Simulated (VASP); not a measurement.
BAs, 2 atoms in the cell. It takes space group F-43m (No. 216, cubic). Conventional cell: a = 4.769 Å, b = 4.769 Å, c = 4.769 Å, α = 90.00°, β = 90.00°, γ = 90.00°. B (site symmetry -43m) has 4 As at 2.07 Å within 2.7 Å. As (site symmetry -43m) has 4 B at 2.07 Å within 2.7 Å. 

```yaml
Program: VASP 6.6.1
Task: single point
Functional: r2SCAN
Dispersion: D3(BJ)
Potentials_or_basis: VASP PAW PBE potentials, release 64 (B, As)
Cutoff: 550 eV
k_mesh: 8 × 8 × 8
Occupations: gaussian, width 0.05 eV
Spin: no spin polarisation
Dipole_correction: no
Further_INCAR_settings: ALGO = Normal; EDIFF = 1e-06; NBANDS = 11
```

Potentials or basis: VASP PAW PBE potentials, release 64 (B, As).

The run is started by

```sh
$ cat potpaw_PBE.64/B/POTCAR potpaw_PBE.64/As/POTCAR > POTCAR
$ cp INCAR.step1 INCAR
$ mpirun -np 1 vasp_std > vasp.out
$ cp INCAR.step2 INCAR
$ mpirun -np 1 vasp_std > vasp.out
```

Hardware: 1 thread of Intel Xeon 8481C, on a shared host.

**Question.** Estimate the wall time of this run.

**Answer.** It took 40 s on 1 thread of Intel Xeon 8481C, on a shared host, peak memory 0.18 GiB. Counts: k points 29.
